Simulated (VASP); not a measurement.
Here is a VASP 6.6.1 calculation.

The input INCAR:

```
SYSTEM = BeH2O2
  PREC = Accurate
  ENCUT = 520
  EDIFF = 1E-8
  ISMEAR = -1
  SIGMA = 0.02
  LREAL = Auto
  LASPH = .True.
  NELM = 100
  ALGO = Fast
  ISIF = 2
  LWAVE = .False.
  LCHARG = .False.
  GGA = PS
  LEFG = .True.
  NBANDS = 48
```

Contents of KPOINTS:

```
regular mesh
0
Gamma
  5 5 3
  0 0 0
```

Contents of POSCAR:

```
BeH2O2
1.0
    4.5356000000      0.0000000000      0.0000000000
    0.0000000000      4.6317000000      0.0000000000
    0.0000000000      0.0000000000      7.0379000000
Be H O
4 8 8
Direct
    0.0426908791      0.6922762035      0.6260397378
    0.4573091209      0.3077237965      0.1260397378
    0.5426908791      0.8077237965      0.3739602622
    0.9573091209      0.1922762035      0.8739602622
    0.2762491387      0.0894421828      0.5787313005
    0.2237508613      0.9105578172      0.0787313005
    0.7762491387      0.4105578172      0.4212686995
    0.7237508613      0.5894421828      0.9212686995
    0.3526449818      0.4107565471      0.7847727946
    0.1473550182      0.5892434529      0.2847727946
    0.8526449818      0.0892434529      0.2152272054
    0.6473550182      0.9107565471      0.7152272054
    0.1713158506      0.1145781718      0.0565992532
    0.3286841494      0.8854218282      0.5565992532
    0.6713158506      0.3854218282      0.9434007468
    0.8286841494      0.6145781718      0.4434007468
    0.1557014308      0.3938287796      0.7257349637
    0.3442985692      0.6061712204      0.2257349637
    0.6557014308      0.1061712204      0.2742650363
    0.8442985692      0.8938287796      0.7742650363
```

Potentials or basis: VASP PAW PBE potentials, release 64 (Be, H, O).

Launch:

```bash
$ cat potpaw_PBE.64/Be/POTCAR potpaw_PBE.64/H/POTCAR potpaw_PBE.64/O/POTCAR > POTCAR
$ mpirun -np 1 vasp_std > vasp.out
```

Question: Estimate the pressure.

Answer: -1.5 GPa.

Question: Estimate the band gap on the k mesh.

Answer: 5.55 eV.

Question: Estimate the largest force.

Answer: 0.365 eV/Å.

Stress tensor (GPa, compression positive):
```
-1.58  0.00  0.00
 0.00 -0.39  0.00
 0.00  0.00 -2.39
```

Caveat: without QUAD_EFG the Cq values of the log hold for a quadrupole moment of 1 mb, not for the nuclei; the PAW data sets were made with another functional, which shifts forces and pressure a little; an odd mesh through Γ misses points on the zone boundary, where band edges can lie.

Time and hardware: the VASP run behind this (20 atoms in its input) took 2.6 min of wall time on one MPI rank of AMD EPYC 9R14 (Zen 4). The host was shared with other jobs, which can slow a run.
